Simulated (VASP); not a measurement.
# Cr (P6_3/mmc) in VASP: further runs

The runs below take Cr through single point, with BLYP.

All numbers are computed with VASP 6.6.1; they aren't measurements. Logs are shortened: lines on timing, memory, paths and dates and some standing lists are left out, and cuts for length are marked.

## 1. The cell of the first run

It takes space group P6_3/mmc (No. 194, hexagonal). Conventional cell: a = 2.508 Å, b = 2.508 Å, c = 4.528 Å, α = 90.00°, β = 90.00°, γ = 120.00°. Cr (site symmetry -6m2) has 12 Cr at 2.51 to 2.69 Å within 3.3 Å.

## 2. Single point, BLYP

Input file INCAR:

```
SYSTEM = Cr
PREC = Accurate
ENCUT = 520
EDIFF = 1E-7
ISMEAR = -1
SIGMA = 0.1
LREAL = .False.
LASPH = .True.
NELM = 60
ALGO = Normal
ISIF = 2
LWAVE = .False.
LCHARG = .False.
GGA = B5
ALDAX = 1.0
AGGAX = 1.0
AGGAC = 1.0
ALDAC = 0.0
NBANDS = 19
```

Input file KPOINTS:

```
Automatic mesh
0
Gamma
  14 14 8
  0 0 0
```

Input file POSCAR:

```
Cr
1.0
    2.5080946450      0.0000000000      0.0000000000
   -1.2540473225      2.1720736777      0.0000000000
    0.0000000000      0.0000000000      4.5276618927
Cr
2
Direct
    0.3333333333      0.6666666667      0.2500000000
    0.6666666667      0.3333333333      0.7500000000
```

Potentials or basis: VASP PAW PBE potentials, release 64 (Cr_pv).

Command:

```bash
cat potpaw_PBE.64/Cr_pv/POTCAR > POTCAR
mpirun -np 1 vasp_std > vasp.out
```

OUTCAR:

```text
SYSTEM = Cr
   PREC = Accurate
   ENCUT = 520
   EDIFF = 1E-7
   ISMEAR = -1
   LREAL = .False.
   LASPH = .True.
   NELM = 60
   ISIF = 2
   GGA = B5

 ion  position               nearest neighbor table
   1  0.333  0.667  0.250-   2 2.69   2 2.69   2 2.69   2 2.69   2 2.69   2 2.69
   2  0.667  0.333  0.750-   1 2.69   1 2.69   1 2.69   1 2.69   1 2.69   1 2.69

  LATTYP: Found a hexagonal cell.
 ALAT       =     2.5080946450
 C/A-ratio  =     1.8052197120

  Lattice vectors:

 A1 = (   2.5080946450,   0.0000000000,   0.0000000000)
 A2 = (  -1.2540473225,   2.1720736777,   0.0000000000)
 A3 = (   0.0000000000,   0.0000000000,   4.5276618927)

Analysis of symmetry for initial positions (statically):
=====================================================================
 Subroutine PRICEL returns:
 Original cell was already a primitive cell.

 Routine SETGRP: Setting up the symmetry group for a
 hexagonal supercell.

 Subroutine GETGRP returns: Found 24 space group operations
 (whereof 12 operations were pure point group operations)
 out of a pool of 24 trial point group operations.

The static configuration has the point symmetry D_3d.
 The point group associated with its full space group is D_6h.

Analysis of symmetry for dynamics (positions and initial velocities):
=====================================================================
 Subroutine PRICEL returns:
 Original cell was already a primitive cell.

 Routine SETGRP: Setting up the symmetry group for a
 hexagonal supercell.

 Subroutine GETGRP returns: Found 24 space group operations
 (whereof 12 operations were pure point group operations)
 out of a pool of 24 trial point group operations.

The dynamic configuration has the point symmetry D_3d.
 The point group associated with its full space group is D_6h.

 Subroutine INISYM returns: Found 24 space group operations
 (whereof 12 operations are pure point group operations),
 and found     1 'primitive' translations

----------------------------------------------------------------------------------------

                                     Primitive cell

  volume of cell :      24.6656

  direct lattice vectors                    reciprocal lattice vectors
     2.508094645  0.000000000  0.000000000     0.398709037  0.230194770  0.000000000
    -1.254047322  2.172073678  0.000000000     0.000000000  0.460389539  0.000000000
     0.000000000  0.000000000  4.527661893     0.000000000  0.000000000  0.220864549

  length of vectors
     2.508094645  2.508094645  4.527661893     0.460389539  0.460389539  0.220864549

  position of ions in fractional coordinates (direct lattice)
     0.333333333  0.666666667  0.250000000
     0.666666667  0.333333333  0.750000000

  ion indices of the primitive-cell ions
   primitive index   ion index
                 1           1
                 2           2

----------------------------------------------------------------------------------------

 KPOINTS: Automatic mesh

Automatic generation of k-mesh.
 Grid dimensions read from file:
 generate k-points for:   14   14    8

 Generating k-lattice:

  Cartesian coordinates                     Fractional coordinates (reciprocal lattice)
     0.028479217  0.016442484  0.000000000     0.071428571 -0.000000000  0.000000000
     0.000000000  0.032884967  0.000000000     0.000000000  0.071428571  0.000000000
     0.000000000  0.000000000  0.027608069     0.000000000  0.000000000  0.125000000

  Length of vectors
     0.032884967  0.032884967  0.027608069

  Shift w.r.t. Gamma in fractional coordinates (k-lattice)
     0.000000000  0.000000000  0.000000000

 Subroutine IBZKPT returns following result:
 ===========================================

 Found    120 irreducible k-points:

 Following reciprocal coordinates:
            Coordinates               Weight
  0.000000  0.000000  0.000000      1.000000
  0.071429  0.000000  0.000000      6.000000
  0.142857  0.000000  0.000000      6.000000
  0.214286  0.000000  0.000000      6.000000
  0.285714  0.000000  0.000000      6.000000
  0.357143  0.000000  0.000000      6.000000
[... 16 lines left out ...]
  0.285714  0.285714  0.000000      6.000000
  0.357143  0.285714  0.000000      6.000000
 [... further k-points ...]
   k-points           NKPTS =    120   k-points in BZ     NKDIM =    120   number of bands    NBANDS=     19
   number of dos      NEDOS =    301   number of ions     NIONS =      2
   total plane-waves  NPLWV =  14400
   dimension x,y,z NGX =    20 NGY =   20 NGZ =   36
   dimension x,y,z NGXF=    40 NGYF=   40 NGZF=   72
   ions per type =               2
   NGX,Y,Z   is equivalent  to a cutoff of  13.26, 13.26, 13.22 a.u.
   NGXF,Y,Z  is equivalent  to a cutoff of  26.51, 26.51, 26.44 a.u.
 SYSTEM =  Cr
   PREC   = accura    normal or accurate (medium, high low for compatibility)
   ISTART =      0    job   : 0-new  1-cont  2-samecut
   ICHARG =      2    charge: 1-file 2-atom 10-const
   ISPIN  =      1    spin polarized calculation?
   LNONCOLLINEAR =      F non collinear calculations
   LSORBIT =      F    spin-orbit coupling
   LASPH  =      T    aspherical Exc in radial PAW
   ENCUT  =  520.0 eV  38.22 Ry    6.18 a.u.   4.66  4.66  8.42*2*pi/ulx,y,z
   NELM   =     60;   NELMIN=  2; NELMDL= -5     # of ELM steps
   EDIFF  = 0.1E-06   stopping-criterion for ELM
   LREAL  =      F    real-space projection
   EDIFFG = 0.1E-05   stopping-criterion for IOM
   NSW    =      0    number of steps for IOM
   IBRION =     -1    ionic relax: 0-MD 1-quasi-New 2-CG
   NFREE  =      0    steps in history (QN), initial steepest desc. (CG)
   ISIF   =      2    stress and relaxation
   ISYM   =      2    0-nonsym 1-usesym 2-fastsym
   POTIM  = 0.5000    time-step for ionic-motion
   TEBEG  =    0.0;   TEEND  =   0.0 temperature during run
   PSTRESS=    0.0 pullay stress
   NELECT =      24.0000    total number of electrons
   NUPDOWN=      -1.0000    fix difference up-down
   EMIN   =  10.00;   EMAX   =-10.00  energy-range for DOS
   EFERMI =   0.00;   METHOD = LEGACY
   ISMEAR =    -1;   SIGMA  =   0.10  broadening in eV -4-tet -1-fermi 0-gaus
   EFERMI_NEDOS =   21; number of points for ismear=-14 and -15
   IALGO  =     38    algorithm
   IMIX   =      4    mixing-type and parameters
     AMIX     =   0.40;   BMIX     =  1.00
     AMIX_MAG =   1.60;   BMIX_MAG =  1.00
  volume/ion in A,a.u.               =      12.33        83.23
  Fermi-wavevector in a.u.,A,eV,Ry     =   1.622237  3.065584 35.805831  2.631654
  Thomas-Fermi vector in A             =   2.715883
   LORBIT       =      0    0 simple, 1 ext, 2 COOP (PROOUT), +10 PAW based schemes
   GGA     = B5    functional components
   LHFCALC =     F    Hartree Fock is set to
   AEXX    =    0.0000 exact exchange contribution
   IVDW    =     0    specifies the selected vdW correction
   LEPSILON=     F    determine dielectric tensor
   LRPA    =     F    only Hartree local field effects (RPA)
 non-spin polarized calculation
  energy-cutoff  :      520.00
  volume of cell :       24.67
 maximum number of plane-waves:       681
 NGX is ok and might be reduce to    20
   NGX =  9   NGY =  9   NGZ = 17

 number of electron      23.9999992 magnetization

 Free energy of the ion-electron system (eV)
  ---------------------------------------------------
  ext. energy  EPLUGINS =         0.00000000
  ---------------------------------------------------
  free energy    TOTEN  =       -15.95593326 eV

  energy without entropy =      -15.84749495  energy(sigma->0) =      -15.90171410

 E-fermi :  10.4029     XC(G=0): -12.7013

 val. band max:       10.4018570416   @ k =   0.0714   0.0714   0.1250
 cond. band min:      10.4030705282   @ k =   0.2143   0.2143   0.2500
 fundamental gap:      0.0012134866
 Fermi energy:        10.4029491710

 k-point     1 :       0.0000    0.0000    0.0000
  band No.  band energies     occupation
      1     -32.6993      2.00000
      2     -32.1164      2.00000
      3     -31.9321      2.00000
      4     -31.9321      2.00000
      5     -31.8775      2.00000
      6     -31.8775      2.00000
[... 11 lines left out ...]
     18      12.4547      0.00000
     19      17.4996      0.00000

 k-point     2 :       0.0714    0.0000    0.0000
  band No.  band energies     occupation
      1     -32.6868      2.00000
      2     -32.1172      2.00000
      3     -31.9715      2.00000
      4     -31.9427      2.00000
      5     -31.9175      2.00000
      6     -31.8849      2.00000
[... 11 lines left out ...]
     18      13.0162      0.00000
     19      17.4996      0.00000

 k-point     3 :       0.1429    0.0000    0.0000
  band No.  band energies     occupation
      1     -32.6510      2.00000
      2     -32.1203      2.00000
      3     -32.0818      2.00000
      4     -32.0283      2.00000
      5     -31.9718      2.00000
      6     -31.9059      2.00000
[... 11 lines left out ...]
     18      14.1441      0.00000
     19      17.4997      0.00000

 k-point     4 :       0.2143    0.0000    0.0000
  band No.  band energies     occupation
      1     -32.5964      2.00000
      2     -32.2409      2.00000
      3     -32.1846      2.00000
      4     -32.1275      2.00000
      5     -32.0130      2.00000
      6     -31.9370      2.00000
[... 11 lines left out ...]
     18      15.4727      0.00000
     19      17.4998      0.00000

 k-point     5 :       0.2857    0.0000    0.0000
  band No.  band energies     occupation
      1     -32.5303      2.00000
      2     -32.4169      2.00000
      3     -32.3536      2.00000
      4     -32.1408      2.00000
      5     -32.0577      2.00000
      6     -31.9720      2.00000
[... 11 lines left out ...]
     18      16.9060      0.00000
     19      17.5000      0.00000

 k-point     6 :       0.3571    0.0000    0.0000
  band No.  band energies     occupation
      1     -32.5742      2.00000
      2     -32.5024      2.00000
      3     -32.4623      2.00000
      4     -32.1612      2.00000
      5     -32.0974      2.00000
      6     -32.0038      2.00000
[... 11 lines left out ...]
     18      17.5002      0.00000
     19      17.5007      0.00000

 k-point     7 :       0.4286    0.0000    0.0000
  band No.  band energies     occupation
      1     -32.6823      2.00000
      2     -32.6039      2.00000
      3     -32.4054      2.00000
      4     -32.1849      2.00000
      5     -32.1246      2.00000
      6     -32.0258      2.00000
[... 11 lines left out ...]
     18      17.3293      0.00000
     19      17.5006      0.00000

 k-point     8 :       0.5000   -0.0000    0.0000
  band No.  band energies     occupation
      1     -32.7207      2.00000
      2     -32.6398      2.00000
      3     -32.3810      2.00000
      4     -32.1976      2.00000
      5     -32.1342      2.00000
      6     -32.0337      2.00000
[... 256 lines left out ...]
 k-point    20 :       0.2143    0.2143    0.0000
  band No.  band energies     occupation
      1     -32.5036      2.00000
      2     -32.4825      2.00000
      3     -32.4436      2.00000
      4     -32.1793      2.00000
      5     -32.1675      2.00000
      6     -32.1180      2.00000
[... 11 lines left out ...]
     18      17.5004      0.00000
     19      17.5006      0.00000

 k-point    21 :       0.2857    0.2143    0.0000
  band No.  band energies     occupation
      1     -32.5731      2.00000
      2     -32.5246      2.00000
      3     -32.3841      2.00000
      4     -32.2575      2.00000
      5     -32.1946      2.00000
      6     -32.1862      2.00000
[... 11 lines left out ...]
     18      17.5005      0.00000
     19      17.5005      0.00000

 k-point    22 :       0.3571    0.2143    0.0000
  band No.  band energies     occupation
      1     -32.6106      2.00000
      2     -32.5379      2.00000
      3     -32.3389      2.00000
      4     -32.3109      2.00000
      5     -32.2248      2.00000
      6     -32.2217      2.00000
[... 11 lines left out ...]
     18      17.5002      0.00000
     19      17.5006      0.00000

 k-point    23 :       0.2857    0.2857    0.0000
  band No.  band energies     occupation
      1     -32.5614      2.00000
      2     -32.5081      2.00000
      3     -32.3529      2.00000
      4     -32.3313      2.00000
      5     -32.2851      2.00000
      6     -32.2267      2.00000
[... 11 lines left out ...]
     18      17.5005      0.00000
     19      17.5006      0.00000

 k-point    24 :       0.3571    0.2857    0.0000
  band No.  band energies     occupation
      1     -32.5460      2.00000
      2     -32.4732      2.00000
      3     -32.4139      2.00000
      4     -32.3337      2.00000
      5     -32.2983      2.00000
      6     -32.2524      2.00000
[... 11 lines left out ...]
     18      17.5004      0.00000
     19      17.5007      0.00000

 [... further k-points ...]
[... 5 lines left out ...]
  --------------------------------------------------------------------------------------
  -------------------------------------------------------------------------------------
  Total       -0.0195272     -0.0195272     -0.0245823     -0.0000000     -0.0000000     -0.0000000
  in kB       -1.2684024     -1.2684024     -1.5967635     -0.0000000     -0.0000000     -0.0000000
  external PRESSURE =      -1.3778561 kB  Pullay stress =       0.0000000 kB

 VOLUME and BASIS-vectors are now :
 -----------------------------------------------------------------------------
  energy-cutoff  :      520.00
  volume of cell :       24.67
      direct lattice vectors                 reciprocal lattice vectors
     2.508094645  0.000000000  0.000000000     0.398709037  0.230194770  0.000000000
    -1.254047322  2.172073678  0.000000000     0.000000000  0.460389539  0.000000000
     0.000000000  0.000000000  4.527661893     0.000000000  0.000000000  0.220864549

 POSITION                                       TOTAL-FORCE (eV/Angst)
 -----------------------------------------------------------------------------------
     -0.00000      1.44805      1.13192         0.000000     -0.000000      0.000000
      1.25405      0.72402      3.39575        -0.000000      0.000000      0.000000
 -----------------------------------------------------------------------------------
    total drift:                               -0.000000      0.000000     -0.000000

  FREE ENERGIE OF THE ION-ELECTRON SYSTEM (eV)
  ---------------------------------------------------
  free  energy   TOTEN  =       -15.9559332605 eV

  energy  without entropy=      -15.8474949457  energy(sigma->0) =      -15.90171410
```

It took 34 s on 1 thread of Intel Xeon 6975P-C, shared host; peak memory 0.17 GiB.

Results:

* Free energy: -15.9559 eV
* Pressure: -0.1 GPa
* Band gap on the k mesh: zero (band 12 reaches 11.31 eV, above the bottom of band 13 at 10.07 eV)

Levels at points of the mesh, in eV from the Fermi level:
```csv
k point,band 9,band 10,band 11,band 12,band 13,band 14,band 15,band 16
"(0.00, 0.00, 0.00)",-1.28,-0.36,-0.36,-0.10,-0.06,-0.06,1.03,1.03
"(0.50, 0.00, 0.00)",-3.17,-0.91,-0.45,-0.34,-0.10,2.12,2.67,2.78
"(0.00, 0.00, 0.50)",-1.59,-1.59,-0.33,-0.33,-0.33,-0.33,1.68,1.68
"(0.50, 0.00, 0.50)",-2.38,-2.38,0.89,0.89,1.26,1.26,2.73,2.73
```

Caveat: the PAW data sets were made with another functional, which shifts forces and pressure a little; the run has no spin polarisation.

(Part 1 of 2 ends here.)
